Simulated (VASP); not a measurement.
# AcSiAg (P-6m2) in VASP: single point with PBEsol

Aim: the single point of AcSiAg with PBEsol.

All numbers are computed with VASP 6.6.1; they aren't measurements. Logs are shortened: lines on timing, memory, paths and dates and some standing lists are left out, and cuts for length are marked.

## 1. The cell of the first run

It takes space group P-6m2 (No. 187, hexagonal). The conventional cell has a = 4.422 Å, b = 4.422 Å, c = 4.384 Å, α = 90.00°, β = 90.00°, γ = 120.00°. Ac (site symmetry -6m2) has 6 Ag at 3.36 Å and 6 Si at 3.36 Å and 8 Ac at 4.38 to 4.42 Å within 4.5 Å. Ag (site symmetry -6m2) has 3 Si at 2.55 Å and 6 Ac at 3.36 Å within 3.4 Å. Within 3.4 Å of Si (site symmetry -6m2) lie 3 Ag at 2.55 Å and 6 Ac at 3.36 Å.

## 2. Single point, PBEsol

POSCAR

```
AcSiAg
1.0
    4.4224085695      0.0000000000      0.0000000000
   -2.2112042848      3.8299181671      0.0000000000
    0.0000000000      0.0000000000      4.3835313078
Ac Ag Si
1 1 1
Direct
    0.0000000000      0.0000000000      0.0000000000
    0.6666666667      0.3333333333      0.5000000000
    0.3333333333      0.6666666667      0.5000000000
```

INCAR.step1

```
SYSTEM = AcSiAg
PREC     = Accurate       ! precision mode
ENCUT    = 520            ! plane-wave cutoff, eV
EDIFF    = 1E-6           ! SCF threshold, eV
ISMEAR   = 0              ! smearing method
SIGMA    = 0.05           ! smearing width, eV
LREAL    = .False.        ! projectors in reciprocal space
LASPH    = .True.         ! aspherical terms in the spheres
NELM     = 100            ! most SCF steps
ALGO     = Normal         ! electronic algorithm
ISIF     = 2              ! what is computed and relaxed
LWAVE    = .False.        ! write WAVECAR
LCHARG   = .True.         ! write CHGCAR
LMAXMIX  = 6              ! l up to which the mixer works
GGA      = PS             ! functional
NBANDS   = 20             ! bands
```

KPOINTS.step1

```
regular mesh
0
Gamma
  8 8 8
  0 0 0
```

INCAR.step2

```
SYSTEM = AcSiAg
PREC     = Accurate       ! precision mode
ENCUT    = 520            ! plane-wave cutoff, eV
EDIFF    = 1E-6           ! SCF threshold, eV
ISMEAR   = -5             ! smearing method
SIGMA    = 0.05           ! smearing width, eV
LREAL    = .False.        ! projectors in reciprocal space
LASPH    = .True.         ! aspherical terms in the spheres
NELM     = 100            ! most SCF steps
ALGO     = Normal         ! electronic algorithm
ISIF     = 2              ! what is computed and relaxed
LWAVE    = .False.        ! write WAVECAR
LCHARG   = .False.        ! write CHGCAR
LMAXMIX  = 6              ! l up to which the mixer works
GGA      = PS             ! functional
LORBIT   = 11             ! projections on sites
NEDOS    = 2001           ! points of the DOS
ICHARG   = 11             ! starting density
```

KPOINTS.step2

```
regular mesh
0
Gamma
  12 12 12
  0 0 0
```

Potentials or basis: VASP PAW PBE potentials, release 64 (Ac, Ag, Si).

On the command line:

```sh
$ cat potpaw_PBE.64/Ac/POTCAR potpaw_PBE.64/Ag/POTCAR potpaw_PBE.64/Si/POTCAR > POTCAR
$ cp INCAR.step1 INCAR
$ cp KPOINTS.step1 KPOINTS
$ mpirun -np 1 vasp_std > vasp.out
$ cp INCAR.step2 INCAR
$ cp KPOINTS.step2 KPOINTS
$ mpirun -np 1 vasp_std > vasp.out
```

OUTCAR:

```text
SYSTEM = AcSiAg
   PREC = Accurate
   ENCUT = 520
   EDIFF = 1E-6
   ISMEAR = -5
   LREAL = .False.
   LASPH = .True.
   NELM = 100
   ISIF = 2
   GGA = PS
   LORBIT = 11
   ICHARG = 11

 ion  position               nearest neighbor table
   1  0.000  0.000  0.000-   2 3.36   3 3.36   2 3.36   3 3.36   2 3.36   2 3.36   3 3.36   3 3.36
                             2 3.36   2 3.36   3 3.36   3 3.36
   2  0.667  0.333  0.500-   3 2.55   3 2.55   3 2.55   1 3.36   1 3.36   1 3.36   1 3.36   1 3.36
                             1 3.36
   3  0.333  0.667  0.500-   2 2.55   2 2.55   2 2.55   1 3.36   1 3.36   1 3.36   1 3.36   1 3.36
                             1 3.36

  LATTYP: Found a hexagonal cell.
 ALAT       =     4.4224085695
 C/A-ratio  =     0.9912090299

  Lattice vectors:

 A1 = (   4.4224085695,   0.0000000000,   0.0000000000)
 A2 = (  -2.2112042848,   3.8299181671,   0.0000000000)
 A3 = (   0.0000000000,   0.0000000000,   4.3835313078)

Analysis of symmetry for initial positions (statically):
=====================================================================
 Subroutine PRICEL returns:
 Original cell was already a primitive cell.

 Routine SETGRP: Setting up the symmetry group for a
 hexagonal supercell.

 Subroutine GETGRP returns: Found 12 space group operations
 (whereof 12 operations were pure point group operations)
 out of a pool of 24 trial point group operations.

The static configuration has the point symmetry D_3h.

Analysis of symmetry for dynamics (positions and initial velocities):
=====================================================================
 Subroutine PRICEL returns:
 Original cell was already a primitive cell.

 Routine SETGRP: Setting up the symmetry group for a
 hexagonal supercell.

 Subroutine GETGRP returns: Found 12 space group operations
 (whereof 12 operations were pure point group operations)
 out of a pool of 24 trial point group operations.

The dynamic configuration has the point symmetry D_3h.

 Subroutine INISYM returns: Found 12 space group operations
 (whereof 12 operations are pure point group operations),
 and found     1 'primitive' translations

----------------------------------------------------------------------------------------

                                     Primitive cell

  volume of cell :      74.2459

  direct lattice vectors                    reciprocal lattice vectors
     4.422408569  0.000000000  0.000000000     0.226121125  0.130551092  0.000000000
    -2.211204285  3.829918167  0.000000000     0.000000000  0.261102185  0.000000000
     0.000000000  0.000000000  4.383531308     0.000000000  0.000000000  0.228126579

  length of vectors
     4.422408569  4.422408570  4.383531308     0.261102185  0.261102185  0.228126579

  position of ions in fractional coordinates (direct lattice)
     0.000000000  0.000000000  0.000000000
     0.666666667  0.333333333  0.500000000
     0.333333333  0.666666667  0.500000000

  ion indices of the primitive-cell ions
   primitive index   ion index
                 1           1
                 2           2
                 3           3

----------------------------------------------------------------------------------------

 KPOINTS: regular mesh

Automatic generation of k-mesh.
 Grid dimensions read from file:
 generate k-points for:   12   12   12

 Generating k-lattice:

  Cartesian coordinates                     Fractional coordinates (reciprocal lattice)
     0.018843427  0.010879258  0.000000000     0.083333333  0.000000000  0.000000000
     0.000000000  0.021758515  0.000000000     0.000000000  0.083333333  0.000000000
     0.000000000  0.000000000  0.019010548     0.000000000  0.000000000  0.083333333

  Length of vectors
     0.021758515  0.021758515  0.019010548

  Shift w.r.t. Gamma in fractional coordinates (k-lattice)
     0.000000000  0.000000000  0.000000000

 TETIRR: Found   1758 inequivalent tetrahedra from    10368

 Subroutine IBZKPT returns following result:
 ===========================================

 Found    133 irreducible k-points:

 Following reciprocal coordinates:
            Coordinates               Weight
  0.000000  0.000000  0.000000      1.000000
  0.083333 -0.000000  0.000000      6.000000
  0.166667  0.000000  0.000000      6.000000
  0.250000 -0.000000  0.000000      6.000000
  0.333333 -0.000000  0.000000      6.000000
  0.416667 -0.000000  0.000000      6.000000
[... 16 lines left out ...]
  0.250000 -0.000000  0.083333     12.000000
  0.333333 -0.000000  0.083333     12.000000
 [... further k-points ...]
   k-points           NKPTS =    133   k-points in BZ     NKDIM =    133   number of bands    NBANDS=     17
   number of dos      NEDOS =   2001   number of ions     NIONS =      3
   total plane-waves  NPLWV =  46656
   dimension x,y,z NGX =    36 NGY =   36 NGZ =   36
   dimension x,y,z NGXF=    72 NGYF=   72 NGZF=   72
   ions per type =               1   1   1
   NGX,Y,Z   is equivalent  to a cutoff of  13.53, 13.53, 13.65 a.u.
   NGXF,Y,Z  is equivalent  to a cutoff of  27.07, 27.07, 27.31 a.u.
 SYSTEM =  AcSiAg
   PREC   = accura    normal or accurate (medium, high low for compatibility)
   ISTART =      0    job   : 0-new  1-cont  2-samecut
   ICHARG =     11    charge: 1-file 2-atom 10-const
   ISPIN  =      1    spin polarized calculation?
   LNONCOLLINEAR =      F non collinear calculations
   LSORBIT =      F    spin-orbit coupling
   LASPH  =      T    aspherical Exc in radial PAW
   ENCUT  =  520.0 eV  38.22 Ry    6.18 a.u.   8.22  8.22  8.15*2*pi/ulx,y,z
   NELM   =    100;   NELMIN=  2; NELMDL=  0     # of ELM steps
   EDIFF  = 0.1E-05   stopping-criterion for ELM
   LREAL  =      F    real-space projection
   EDIFFG = 0.1E-04   stopping-criterion for IOM
   NSW    =      0    number of steps for IOM
   IBRION =     -1    ionic relax: 0-MD 1-quasi-New 2-CG
   NFREE  =      0    steps in history (QN), initial steepest desc. (CG)
   ISIF   =      2    stress and relaxation
   ISYM   =      2    0-nonsym 1-usesym 2-fastsym
   POTIM  = 0.5000    time-step for ionic-motion
   TEBEG  =    0.0;   TEEND  =   0.0 temperature during run
   PSTRESS=    0.0 pullay stress
   NELECT =      26.0000    total number of electrons
   NUPDOWN=      -1.0000    fix difference up-down
   EMIN   =  10.00;   EMAX   =-10.00  energy-range for DOS
   EFERMI =   0.00;   METHOD = LEGACY
   ISMEAR =    -5;   SIGMA  =   0.05  broadening in eV -4-tet -1-fermi 0-gaus
   EFERMI_NEDOS =   21; number of points for ismear=-14 and -15
   IALGO  =     38    algorithm
   IMIX   =      4    mixing-type and parameters
     AMIX     =   0.40;   BMIX     =  1.00
     AMIX_MAG =   1.60;   BMIX_MAG =  1.00
  volume/ion in A,a.u.               =      24.75       167.01
  Fermi-wavevector in a.u.,A,eV,Ry     =   1.153918  2.180590 18.116536  1.331528
  Thomas-Fermi vector in A             =   2.290559
   LORBIT       =     11    0 simple, 1 ext, 2 COOP (PROOUT), +10 PAW based schemes
   GGA     = PS    functional components
   LHFCALC =     F    Hartree Fock is set to
   AEXX    =    0.0000 exact exchange contribution
   IVDW    =     0    specifies the selected vdW correction
   LEPSILON=     F    determine dielectric tensor
   LRPA    =     F    only Hartree local field effects (RPA)
 non-spin polarized calculation
 Fermi weights with tetrahedron method with Bloechl corrections
  energy-cutoff  :      520.00
  volume of cell :       74.25
 maximum number of plane-waves:      2027
 NGX is ok and might be reduce to    36

 number of electron      26.0000004 magnetization

 Free energy of the ion-electron system (eV)
  ---------------------------------------------------
  ext. energy  EPLUGINS =         0.00000000
  ---------------------------------------------------
  free energy    TOTEN  =       -15.10588482 eV

  energy without entropy =      -15.10588482  energy(sigma->0) =      -15.10588482

 E-fermi :   7.2410     XC(G=0): -10.6146

 val. band max:        7.4319006383   @ k =   0.0000   0.0000   0.2500
 cond. band min:       7.1720701062   @ k =   0.5000  -0.0000   0.0000
 fundamental gap:     -0.2598305321
 Fermi energy:         7.2410402706

 k-point     1 :       0.0000    0.0000    0.0000
  band No.  band energies     occupation
      1     -27.7477      2.00000
      2      -7.4649      2.00000
      3      -7.3846      2.00000
      4      -7.3846      2.00000
      5      -1.5872      2.00000
      6       1.5760      2.00000
[... 9 lines left out ...]
     16      10.9726      0.00000
     17      10.9745      0.00000

 k-point     2 :       0.0833   -0.0000    0.0000
  band No.  band energies     occupation
      1     -27.7465      2.00000
      2      -7.4609      2.00000
      3      -7.4261      2.00000
      4      -7.3920      2.00000
      5      -1.4967      2.00000
      6       1.5550      2.00000
[... 9 lines left out ...]
     16      10.5523      0.00000
     17      10.8297      0.00000

 k-point     3 :       0.1667    0.0000    0.0000
  band No.  band energies     occupation
      1     -27.7433      2.00000
      2      -7.5351      2.00000
      3      -7.4500      2.00000
      4      -7.4121      2.00000
      5      -1.2470      2.00000
      6       1.5074      2.00000
[... 9 lines left out ...]
     16      10.2494      0.00000
     17      10.5868      0.00000

 k-point     4 :       0.2500   -0.0000    0.0000
  band No.  band energies     occupation
      1     -27.7389      2.00000
      2      -7.6751      2.00000
      3      -7.4393      2.00000
      4      -7.4349      2.00000
      5      -0.8991      2.00000
      6       1.4784      2.00000
[... 9 lines left out ...]
     16      10.5330      0.00000
     17      10.9677      0.00000
[... 343 lines left out ...]
      1     -27.7426      2.00000
      2      -7.5362      2.00000
      3      -7.4806      2.00000
      4      -7.4095      2.00000
      5      -1.1842      2.00000
      6       1.5096      2.00000
[... 9 lines left out ...]
     16      10.1734      0.00000
     17      10.2662      0.00000

 k-point    23 :       0.2500   -0.0000    0.0833
  band No.  band energies     occupation
      1     -27.7382      2.00000
      2      -7.6707      2.00000
      3      -7.4665      2.00000
      4      -7.4369      2.00000
      5      -0.8598      2.00000
      6       1.4939      2.00000
[... 9 lines left out ...]
     16      10.2277      0.00000
     17      10.5584      0.00000

 k-point    24 :       0.3333   -0.0000    0.0833
  band No.  band energies     occupation
      1     -27.7338      2.00000
      2      -7.7998      2.00000
      3      -7.4640      2.00000
      4      -7.4493      2.00000
      5      -0.5344      2.00000
      6       1.5619      2.00000
[... 9 lines left out ...]
     16      10.1609      0.00000
     17      10.5052      0.00000

 [... further k-points ...]
[... 5 lines left out ...]
  --------------------------------------------------------------------------------------
  -------------------------------------------------------------------------------------
  Total       -0.0068265     -0.0068265     -0.0444581      0.0000000      0.0000000      0.0000000
  in kB       -0.1473123     -0.1473123     -0.9593771      0.0000000      0.0000000      0.0000000
  external PRESSURE =      -0.4180006 kB  Pullay stress =       0.0000000 kB

 VOLUME and BASIS-vectors are now :
 -----------------------------------------------------------------------------
  energy-cutoff  :      520.00
  volume of cell :       74.25
      direct lattice vectors                 reciprocal lattice vectors
     4.422408569  0.000000000  0.000000000     0.226121125  0.130551092  0.000000000
    -2.211204285  3.829918167  0.000000000     0.000000000  0.261102185  0.000000000
     0.000000000  0.000000000  4.383531308     0.000000000  0.000000000  0.228126579

 POSITION                                       TOTAL-FORCE (eV/Angst)
 -----------------------------------------------------------------------------------
      0.00000      0.00000      0.00000         0.000000      0.000000      0.000000
      2.21120      1.27664      2.19177         0.000000     -0.000000      0.000000
     -0.00000      2.55328      2.19177        -0.000000     -0.000000      0.000000
 -----------------------------------------------------------------------------------
    total drift:                               -0.002706      0.001563      0.000000

  FREE ENERGIE OF THE ION-ELECTRON SYSTEM (eV)
  ---------------------------------------------------
  free  energy   TOTEN  =       -15.1058848168 eV

  energy  without entropy=      -15.1058848168  energy(sigma->0) =      -15.10588482

 total charge

# of ion       s       p       d       f       tot
--------------------------------------------------
    1        2.066   5.606   0.557   0.078   8.308
    2        0.534   0.440   9.047   0.000  10.021
    3        0.764   0.872   0.000   0.000   1.637
--------------------------------------------------
tot          3.365   6.918   9.604   0.078  19.966
```

Run time: 3.4 min. Hardware: 1 thread of Intel Xeon Platinum 8488C (Sapphire Rapids), shared host; peak memory 0.39 GiB.

What came out:

| Property | Result |
| --- | --- |
| Valence electrons inside the program's atomic spheres | Ac 8.31; Ag 10.02; Si 1.64 |

Caveat: the PAW data sets were made with another functional, which shifts forces and pressure a little; spin-orbit coupling is left out, which moves the levels of the heavy elements.
